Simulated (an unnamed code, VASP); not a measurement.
# Two plane-wave programs on AlNi3

File POSCAR:

```
AlNi3
1.0
    0.0000000000      2.8018887551      2.8018887551
    2.8018887551      0.0000000000      2.8018887551
    2.8018887551      2.8018887551      0.0000000000
Al Ni
1 3
Direct
    0.5000000000      0.5000000000      0.5000000000
    0.2500000000      0.2500000000      0.2500000000
    0.0000000000      0.0000000000      0.0000000000
    0.7500000000      0.7500000000      0.7500000000
```

File INCAR.step1:

```
PREC = Accurate
ENCUT = 520
ISMEAR = 1
SIGMA = 0.1
LREAL = False
LASPH = True
NELM = 100
NBANDS = 24
GGA = PE
ALGO = Normal
EDIFF = 1E-4
LWAVE = True
LCHARG = False
```

INCAR.step2

```
PREC = Accurate
ENCUT = 520
EDIFF = 1E-6
ISMEAR = 1
SIGMA = 0.1
LREAL = False
LASPH = True
NELM = 100
ALGO = Normal
ISIF = 2
LWAVE = False
LCHARG = False
METAGGA = R2SCAN
LMIXTAU = True
NBANDS = 24
ISTART = 1
```

KPOINTS

```
regular mesh
0
Gamma
  14 14 14
```

Input for the unnamed code:

```yaml
crystal:
  lattice:
    - [0.0, 2.8018887551, 2.8018887551]
    - [2.8018887551, 0.0, 2.8018887551]
    - [2.8018887551, 2.8018887551, 0.0]
  atoms:
    - { symbol: Al, position: [0.5, 0.5, 0.5] }
    - { symbol: Ni, position: [0.25, 0.25, 0.25] }
    - { symbol: Ni, position: [0.0, 0.0, 0.0] }
    - { symbol: Ni, position: [0.75, 0.75, 0.75] }
basis:
  ecutwfc: 500
kpoints:
  mp_grid: { grid: [14, 14, 14] }
hamiltonian:
  xc: r2scan
scf:
  occupations: { method: cold, width: 0.1 }
output:
  forces: true
  stress: true
  eigenvalues: true
```

Alike in both runs: task single point; functional r2SCAN; k mesh 14 × 14 × 14; no spin polarisation.

|  | VASP | unnamed code |
| --- | --- | --- |
| version | VASP 6.6.1 | unnamed code |
| potentials or method | VASP PAW PBE potentials, release 64 (Al, Ni) | scalar-relativistic, plane waves, PAW |
| plane-wave cutoff (eV) | 520 | 500 |
| occupations | methfessel-paxton of order 1, width 0.1 eV | cold, width 0.1 eV |
| valence electrons in the cell | 33 | 57 |

VASP gave:

* gap on the k mesh at the Fermi level (eV): none
* pressure (GPa): 0.1

Q: Estimate the unnamed code's values.

A: gap on the k mesh at the Fermi level (eV): none; pressure (GPa): -0.1.

VASP's potentials were made for PBE, not for r2SCAN. A gap of «none» marks a metal or a gap that the smearing closes. VASP's potentials hold 33 valence electrons a cell and the unnamed code's 57, so a difference there can come from the potentials and not from the codes.

Time and hardware:

- unnamed code: 21 s of wall time on 1 thread of a virtual AMD Turin (Zen 5), started by `dft run input.yaml --threads 1 --pin off --max-ram 2560MiB --backend cpu --events-out ev --progress --plain --runs-dir out`.

Each run was timed once on a host shared with other jobs, which can slow it. A time includes anything else that the run computed. The unnamed code was a development build. These times show the scale of the cost.
